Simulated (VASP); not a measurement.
MgSe (o.eB), 4 atoms in the cell. The structure is cubic, space group F-43m (No. 216). Conventional cell: a = 5.937 Å, b = 5.937 Å, c = 5.937 Å, α = 90.00°, β = 90.00°, γ = 90.00°. Mg (site symmetry -43m) has 4 Se at 2.57 Å within 3.4 Å. Se (site symmetry -43m) has 4 Mg at 2.57 Å within 3.4 Å. 

| Item | Value |
| --- | --- |
| Program | VASP 6.6.1 |
| Task | single point |
| Functional | PBEsol |
| Potentials or basis | VASP PAW PBE potentials, release 64 (Mg, Se) |
| Cutoff | 600 eV |
| k mesh | 6 × 6 × 4 |
| Occupations | gaussian, width 0.02 eV |
| Spin | no spin polarisation |
| Dipole correction | no |
| Further INCAR settings | ALGO = Normal; EDIFF = 1e-06; NBANDS = 16 |

Potentials or basis: VASP PAW PBE potentials, release 64 (Mg, Se).

Command:

```console
$ cat potpaw_PBE.64/Mg/POTCAR potpaw_PBE.64/Se/POTCAR > POTCAR
$ mpirun -np 1 vasp_std > vasp.out
```

Hardware: 1 thread of Intel Xeon 6975P-C (shared host).

How long does it take, and how much memory?

Wall time 56 s on 1 thread of Intel Xeon 6975P-C, with other jobs on the host, peak memory 0.27 GiB. Counts: scf iterations 13, k points 30.
